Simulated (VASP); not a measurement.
# F4Si in VASP: single point with PBE

Aim: the single point of F4Si with PBE.

All numbers are computed with VASP 6.6.1; they aren't measurements. Logs are shortened: lines on timing, memory, paths and dates and some standing lists are left out, and cuts for length are marked.

## (1) The cell of the first run

The cell holds a molecule in a box, 5 atoms: a = 15.000 Å, b = 15.500 Å, c = 16.000 Å, α = 90.00°, β = 90.00°, γ = 90.00°.

## (2) Single point, PBE

INCAR reads:

```
ALGO = Normal
EDIFF = 1E-6
ENCUT = 520
GGA = PE
GGA_COMPAT = F
ISIF = 2
ISMEAR = 0
ISYM = 0
LASPH = T
LCHARG = F
LREAL = F
LWAVE = F
NBANDS = 24
NELM = 120
NELMDL = -8
PREC = Accurate
SIGMA = 0.005
```

KPOINTS reads:

```
k-points
0
Gamma
  1 1 1
```

POSCAR reads:

```
SiF4
1.0
   15.0000000000      0.0000000000      0.0000000000
    0.0000000000     15.5000000000      0.0000000000
    0.0000000000      0.0000000000     16.0000000000
F Si
4 1
Direct
    0.5009679509      0.4984033456      0.4014743748
    0.5987733033      0.4999619811      0.5336961146
    0.4506509018      0.5838588136      0.5311552212
    0.4496104696      0.4177751406      0.5336737369
    0.4999973745      0.5000007191      0.5000005525
```

Potentials or basis: VASP PAW PBE potentials, release 64 (F, Si).

Started as:

```bash
cat potpaw_PBE.64/F/POTCAR potpaw_PBE.64/Si/POTCAR > POTCAR
mpirun -np 1 vasp_gam > vasp.out
```

OUTCAR:

```text
EDIFF = 1E-6
   ENCUT = 520
   GGA = PE
   ISIF = 2
   ISMEAR = 0
   ISYM = 0
   LASPH = T
   LREAL = F
   NELM = 120
   NELMDL = -8
   PREC = Accurate

 ion  position               nearest neighbor table
   1  0.501  0.498  0.401-   5 1.58
   2  0.599  0.500  0.534-   5 1.58
   3  0.451  0.584  0.531-   5 1.58
   4  0.450  0.418  0.534-   5 1.58
   5  0.500  0.500  0.500-   3 1.58   4 1.58   2 1.58   1 1.58

IMPORTANT INFORMATION: All symmetrisations will be switched off!
NOSYMM: (Re-)initialisation of all symmetry stuff for point group C_1.

----------------------------------------------------------------------------------------

                                     Primitive cell

  volume of cell :    3720.0000

  direct lattice vectors                    reciprocal lattice vectors
    15.000000000  0.000000000  0.000000000     0.066666667  0.000000000  0.000000000
     0.000000000 15.500000000  0.000000000     0.000000000  0.064516129  0.000000000
     0.000000000  0.000000000 16.000000000     0.000000000  0.000000000  0.062500000

  length of vectors
    15.000000000 15.500000000 16.000000000     0.066666667  0.064516129  0.062500000

  position of ions in fractional coordinates (direct lattice)
     0.500967951  0.498403346  0.401474375
     0.598773303  0.499961981  0.533696115
     0.450650902  0.583858814  0.531155221
     0.449610470  0.417775141  0.533673737
     0.499997374  0.500000719  0.500000552

  ion indices of the primitive-cell ions
   primitive index   ion index
                 1           1
                 2           2
                 3           3
                 4           4
                 5           5

----------------------------------------------------------------------------------------

 KPOINTS: k-points

Automatic generation of k-mesh.
 Grid dimensions read from file:
 generate k-points for:    1    1    1

 Generating k-lattice:

  Cartesian coordinates                     Fractional coordinates (reciprocal lattice)
     0.066666667  0.000000000  0.000000000     1.000000000  0.000000000  0.000000000
     0.000000000  0.064516129  0.000000000     0.000000000  1.000000000  0.000000000
     0.000000000  0.000000000  0.062500000     0.000000000  0.000000000  1.000000000

  Length of vectors
     0.066666667  0.064516129  0.062500000

  Shift w.r.t. Gamma in fractional coordinates (k-lattice)
     0.000000000  0.000000000  0.000000000

 Subroutine IBZKPT returns following result:
 ===========================================

 Found      1 irreducible k-points:

 Following reciprocal coordinates:
            Coordinates               Weight
  0.000000  0.000000  0.000000      1.000000
   k-points           NKPTS =      1   k-points in BZ     NKDIM =      1   number of bands    NBANDS=     24
   number of dos      NEDOS =    301   number of ions     NIONS =      5
   total plane-waves  NPLWV = ******
   dimension x,y,z NGX =   112 NGY =  120 NGZ =  120
   dimension x,y,z NGXF=   224 NGYF=  240 NGZF=  240
   ions per type =               4   1
   NGX,Y,Z   is equivalent  to a cutoff of  12.41, 12.87, 12.47 a.u.
   NGXF,Y,Z  is equivalent  to a cutoff of  24.83, 25.74, 24.94 a.u.
 SYSTEM =  unknown system
   PREC   = accura    normal or accurate (medium, high low for compatibility)
   ISTART =      0    job   : 0-new  1-cont  2-samecut
   ICHARG =      2    charge: 1-file 2-atom 10-const
   ISPIN  =      1    spin polarized calculation?
   LNONCOLLINEAR =      F non collinear calculations
   LSORBIT =      F    spin-orbit coupling
   LASPH  =      T    aspherical Exc in radial PAW
   ENCUT  =  520.0 eV  38.22 Ry    6.18 a.u.  27.89 28.82 29.75*2*pi/ulx,y,z
   NELM   =    120;   NELMIN=  2; NELMDL= -8     # of ELM steps
   EDIFF  = 0.1E-05   stopping-criterion for ELM
   LREAL  =      F    real-space projection
   EDIFFG = 0.1E-04   stopping-criterion for IOM
   NSW    =      0    number of steps for IOM
   IBRION =     -1    ionic relax: 0-MD 1-quasi-New 2-CG
   NFREE  =      0    steps in history (QN), initial steepest desc. (CG)
   ISIF   =      2    stress and relaxation
   ISYM   =      0    0-nonsym 1-usesym 2-fastsym
   POTIM  = 0.5000    time-step for ionic-motion
   TEBEG  =    0.0;   TEEND  =   0.0 temperature during run
   PSTRESS=    0.0 pullay stress
   NELECT =      32.0000    total number of electrons
   NUPDOWN=      -1.0000    fix difference up-down
   EMIN   =  10.00;   EMAX   =-10.00  energy-range for DOS
   EFERMI =   0.00;   METHOD = LEGACY
   ISMEAR =     0;   SIGMA  =   0.01  broadening in eV -4-tet -1-fermi 0-gaus
   EFERMI_NEDOS =   21; number of points for ismear=-14 and -15
   IALGO  =     38    algorithm
   IMIX   =      4    mixing-type and parameters
     AMIX     =   0.40;   BMIX     =  1.00
     AMIX_MAG =   1.60;   BMIX_MAG =  1.00
  volume/ion in A,a.u.               =     744.00      5020.76
  Fermi-wavevector in a.u.,A,eV,Ry     =   0.335437  0.633883  1.530897  0.112518
  Thomas-Fermi vector in A             =   1.234978
   LORBIT       =      0    0 simple, 1 ext, 2 COOP (PROOUT), +10 PAW based schemes
   GGA     = PE    functional components
   LHFCALC =     F    Hartree Fock is set to
   AEXX    =    0.0000 exact exchange contribution
   IVDW    =     0    specifies the selected vdW correction
   LEPSILON=     F    determine dielectric tensor
   LRPA    =     F    only Hartree local field effects (RPA)
 non-spin polarized calculation
 Gauss-broadening in eV      SIGMA  =   0.01
  energy-cutoff  :      520.00
  volume of cell :     3720.00
 maximum number of plane-waves:     50071
 NGX is ok and might be reduce to   112
   NGX = 55   NGY = 57   NGZ = 59

 number of electron      31.9999991 magnetization

 Free energy of the ion-electron system (eV)
  ---------------------------------------------------
  ext. energy  EPLUGINS =         0.00000000
  ---------------------------------------------------
  free energy    TOTEN  =       -28.16478376 eV

  energy without entropy =      -28.16478376  energy(sigma->0) =      -28.16478376

 E-fermi : -10.5230     XC(G=0):  -0.3193

 val. band max:      -10.5489641516   @ k =   0.0000   0.0000   0.0000
 cond. band min:      -1.3035685253   @ k =   0.0000   0.0000   0.0000
 fundamental gap:      9.2453956263
 Fermi energy:       -10.5229550590

 k-point     1 :       0.0000    0.0000    0.0000
  band No.  band energies     occupation
      1     -31.6008      2.00000
      2     -30.6872      2.00000
      3     -30.6870      2.00000
      4     -30.6868      2.00000
      5     -15.0052      2.00000
      6     -13.1311      2.00000
      7     -13.1309      2.00000
      8     -13.1307      2.00000
      9     -11.6808      2.00000
     10     -11.6806      2.00000
     11     -11.5067      2.00000
     12     -11.5066      2.00000
     13     -11.5065      2.00000
     14     -10.5492      2.00000
     15     -10.5492      2.00000
     16     -10.5490      2.00000
     17      -1.3036      0.00000
     18       0.1550      0.00000
     19       0.3357      0.00000
     20       0.3510      0.00000
     21       0.3685      0.00000
     22       0.6413      0.00000
     23       0.6864      0.00000
     24       0.9017      0.00000

------------------------ aborting loop because EDIFF is reached ----------------------------------------

  FORCE on cell =-STRESS in cart. coord.  units (eV):
  Direction    XX          YY          ZZ          XY          YZ          ZX
  --------------------------------------------------------------------------------------
  -------------------------------------------------------------------------------------
  Total        0.3311312      0.3299805      0.3299681      0.0005358      0.0000476      0.0003550
  in kB        0.1426158      0.1421202      0.1421149      0.0002308      0.0000205      0.0001529
  external PRESSURE =       0.1422837 kB  Pullay stress =       0.0000000 kB

 VOLUME and BASIS-vectors are now :
 -----------------------------------------------------------------------------
  energy-cutoff  :      520.00
  volume of cell :     3720.00
      direct lattice vectors                 reciprocal lattice vectors
    15.000000000  0.000000000  0.000000000     0.066666667  0.000000000  0.000000000
     0.000000000 15.500000000  0.000000000     0.000000000  0.064516129  0.000000000
     0.000000000  0.000000000 16.000000000     0.000000000  0.000000000  0.062500000

 POSITION                                       TOTAL-FORCE (eV/Angst)
 -----------------------------------------------------------------------------------
      7.51452      7.72525      6.42359         0.003437     -0.003244     -0.241262
      8.98160      7.74941      8.53914         0.227704      0.000456      0.082838
      6.75976      9.04981      8.49848        -0.114086      0.198829      0.075911
      6.74416      6.47551      8.53878        -0.117227     -0.196107      0.082637
      7.49996      7.75001      8.00001         0.000172      0.000066     -0.000125
 -----------------------------------------------------------------------------------
    total drift:                                0.001395     -0.001704      0.002652

  FREE ENERGIE OF THE ION-ELECTRON SYSTEM (eV)
  ---------------------------------------------------
  free  energy   TOTEN  =       -28.1647837645 eV

  energy  without entropy=      -28.1647837645  energy(sigma->0) =      -28.16478376
```

Run time: 11 min. Hardware: 1 thread of Intel Xeon 8259CL, shared host; peak memory 2.1 GiB.

Results:

* Free energy: -28.1648 eV
* Largest force: 0.243 eV/Å
* Gap between the frontier levels: 9.25 eV

Forces on the atoms (eV/Å):
```
F    0.003 -0.003 -0.241
F    0.228  0.000  0.083
F   -0.114  0.199  0.076
F   -0.117 -0.196  0.083
Si   0.000  0.000  0.000
```
